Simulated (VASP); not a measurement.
Write the native input for VASP 6.6.1 that does the following.

* Task: single point
* Functional: PBE
* Potentials or basis: VASP PAW PBE potentials, release 64 (Mg, Cd, F)
* Cutoff: 520 eV
* k mesh: 6 × 6 × 4
* Occupations: gaussian, width 0.1 eV
* Spin: no spin polarisation
* Dipole correction: no
* Further INCAR settings: ALGO = Normal; EDIFF = 1e-06; NBANDS = 30

The structure of MgCdF4 lies in POSCAR:

```
MgCdF4
1.0
    5.1573314206      0.0000000000      0.0000000000
   -2.5786657103      4.4663800260      0.0000000000
    0.0000000000      0.0000000000      3.6167601911
Mg Cd F
1 1 4
Direct
    0.0000000000      0.0000000000      0.0000000000
    0.3333333333      0.6666666667      0.0000000000
    0.6666666667      0.3333333333      0.0000000000
    1.0183265352      0.5091632676      0.5000000000
    0.4908367324      0.5091632676      0.5000000000
    0.4908367324     -0.0183265352      0.5000000000
```

The cell was generated, and may not be a known phase.

These files were run (other wordings do the same):

INCAR

```
SYSTEM = MgCdF4
PREC = Accurate
ENCUT = 520
EDIFF = 1E-6
ISMEAR = 0
SIGMA = 0.1
LREAL = .FALSE.
LASPH = .TRUE.
NELM = 80
ALGO = Normal
ISIF = 2
LWAVE = .FALSE.
LCHARG = .FALSE.
GGA = PE
NBANDS = 30
```

KPOINTS

```
Automatic mesh
0
G
  6 6 4
  0 0 0
```

Potentials or basis: VASP PAW PBE potentials, release 64 (Mg, Cd, F).

Launch:

```console
$ cat potpaw_PBE.64/Mg/POTCAR potpaw_PBE.64/Cd/POTCAR potpaw_PBE.64/F/POTCAR > POTCAR
$ mpirun -np 1 vasp_std > vasp.out
```

It gave:

```
Pressure               : 0.4 GPa
Largest force          : 0.072 eV/Å
Band gap on the k mesh : zero (bands 21 and 22 overlap by 0.61 eV)
```

Caveat: the k points lie up to 0.43 Å⁻¹ apart, too coarse for converged energies and pressures of a metal.

Wall time 70 s on 1 thread of AMD EPYC (Zen 3), on a shared host, peak memory 0.19 GiB.
